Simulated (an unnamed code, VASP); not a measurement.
## Si2W in VASP and in the unnamed code

```
W Si
1.0
    -1.42135    1.42135    3.57115
     1.42135   -1.42135    3.57115
     1.42135    1.42135   -3.57115
W Si
1 2
Direct
  0.00000 0.00000 0.00000
  0.33032 0.33032 0.00000
  0.66968 0.66968 0.00000
```

Change from the starting cell: volume scaled by 0.72, crystal datasets.

Alike in both runs: task single point; functional PBEsol; k mesh 15 × 15 × 15; occupations fermi-dirac, width 0.05 eV; no spin polarisation.

|  | VASP | unnamed code |
| --- | --- | --- |
| version | VASP 6.6.1 | unnamed code |
| potentials or method | VASP PAW PBE potentials, release 64 (W_sv, Si), cutoff 520 eV | all-electron PAW with datasets made for the crystal, scalar-relativistic |

The unnamed code gave:

| Item | Value |
| --- | --- |
| pressure (GPa) | 150.5 |
| traceless stress, the component that is largest in VASP (GPa) | -0.16 |
| rms of the force components (eV/Å) | 0.009 |

**Question.** Estimate VASP's values.

**Answer.** Pressure (GPa): 153.4; traceless stress, the component that is largest in VASP (GPa): -0.08; rms of the force components (eV/Å): 0.008.

VASP's potentials were made for PBE, not for PBEsol. Atom by atom the forces differ by 0.017 eV/Å (rms over components). Both programs put the cell under a high pressure, so it lies far from rest at this level. The unnamed code ran all-electron here, and VASP with PAW potentials.

Neither program's run includes spin-orbit coupling. Noted on VASP's run: the cell as given lies far from equilibrium.

Run times:

- unnamed code: 6.2 min of wall time on 1 thread of an Intel Xeon at 2.5 GHz (Skylake/Cascade Lake), started by `dft run input.yaml --threads 1 --pin off --max-ram 3072MiB --backend cpu --events-out ev --progress --plain --runs-dir out`.

Each time is that of a single run on a host shared with other jobs, which can slow it. A time includes anything else that the run computed. The unnamed code was a development build. These times show the scale of the cost.
